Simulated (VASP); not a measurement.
A run of VASP 6.6.1:

INCAR

```
SYSTEM = BAs
  PREC = Accurate
  ENCUT = 500
  EDIFF = 1E-6
  ISMEAR = -1
  SIGMA = 0.01
  LREAL = .False.
  LASPH = .True.
  NELM = 120
  ALGO = Normal
  ISIF = 2
  LWAVE = .False.
  LCHARG = .False.
  GGA = PE
  NBANDS = 11
  GGA_COMPAT = .False.
```

Contents of KPOINTS:

```
Automatic mesh
0
Gamma
  6 6 6
  0 0 0
```

POSCAR

```
BAs
1.0
    0.0000000000      2.4046708983      2.4046708983
    2.4046708983      0.0000000000      2.4046708983
    2.4046708983      2.4046708983      0.0000000000
B As
1 1
Direct
    0.7500000005      0.7500000005      0.7500000005
    0.0000000000      0.0000000000      0.0000000000
```

Potentials or basis: VASP PAW PBE potentials, release 64 (B, As).

The run is started by

```console
$ cat potpaw_PBE.64/B/POTCAR potpaw_PBE.64/As/POTCAR > POTCAR
$ mpirun -np 1 vasp_std > vasp.out
```

Hardware: 1 thread of Intel Xeon 8481C, with other jobs on the host.

How long does it take, and how much memory?

Wall time 8 s on 1 thread of Intel Xeon 8481C, with other jobs on the host, peak memory 0.16 GiB. Counts: scf iterations 12, k points 16.
